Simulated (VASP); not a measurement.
Write the native input for VASP 6.6.1 that does the following.

- Task: single point
- Functional: PBE
- Potentials or basis: VASP PAW PBE potentials, release 64 (Y_sv, Pt)
- Cutoff: 400 eV
- k mesh: 9 × 9 × 1
- Occupations: gaussian, width 0.1 eV
- Spin: collinear spin
- Starting moments: [0.27, 0.21, 0.0, 0.0] μB
- Dipole correction: yes
- Further INCAR settings: ALGO = Normal; EDIFF = 1e-06; NBANDS = 34; NELMDL = -8

The structure of Y3Pt lies in POSCAR:

```
Y3Pt
1.0
    3.5143207000      0.0000000000      0.0000000000
   -1.7571603500      3.0434910100      0.0000000000
    0.0000000000      0.0000000000     26.4988617399
Y Pt
3 1
Direct
    0.6666666650      0.3333333300      0.3396372300
    0.3334550063      0.6669100126      0.4453995611
    0.0016418974      0.0032837947      0.5687287757
    0.6682997315      0.3365994629      0.6342236083
```

These files were run (other wordings do the same):

INCAR

```
PREC     = Accurate       # precision mode
ENCUT    = 400            # plane-wave cutoff, eV
EDIFF    = 1E-6           # SCF threshold, eV
ISMEAR   = 0              # smearing method
SIGMA    = 0.1            # smearing width, eV
LREAL    = F              # projectors in reciprocal space
LASPH    = T              # aspherical terms in the spheres
NELM     = 200            # most SCF steps
ALGO     = Normal         # electronic algorithm
ISIF     = 2              # what is computed and relaxed
LWAVE    = F              # write WAVECAR
LCHARG   = F              # write CHGCAR
ISPIN    = 2              # spin polarisation
MAGMOM   = 0.27 0.21 0 0  # initial moments
LORBIT   = 11             # projections on sites
LMAXMIX  = 4              # l up to which the mixer works
LDIPOL   = T            
IDIPOL   = 3            
DIPOL    = 0.5 0.5 0.497
GGA      = PE             # functional
NBANDS   = 34             # bands
GGA_COMPAT= F            
NELMDL   = -8
```

KPOINTS

```
regular mesh
0
Gamma
  9 9 1
```

Potentials or basis: VASP PAW PBE potentials, release 64 (Y_sv, Pt).

Run with:

```sh
$ cat potpaw_PBE.64/Y_sv/POTCAR potpaw_PBE.64/Pt/POTCAR > POTCAR
$ mpirun -np 1 vasp_std > vasp.out
```

Results of the run:

```
Largest force                                         : 0.013 eV/Å
Net moment                                            : 0.88 μB per cell
Site moments                                          : Y +0.25, +0.21, +0.01; Pt +0.01 μB
Valence electrons inside the program's atomic spheres : Y 9.43, 9.47, 9.88; Pt 9.21
```

Caveat: a moment this small can come from the mesh or the smearing.

Run time: 53 min on 1 thread of Intel Xeon 8259CL (shared host), peak memory 0.57 GiB.
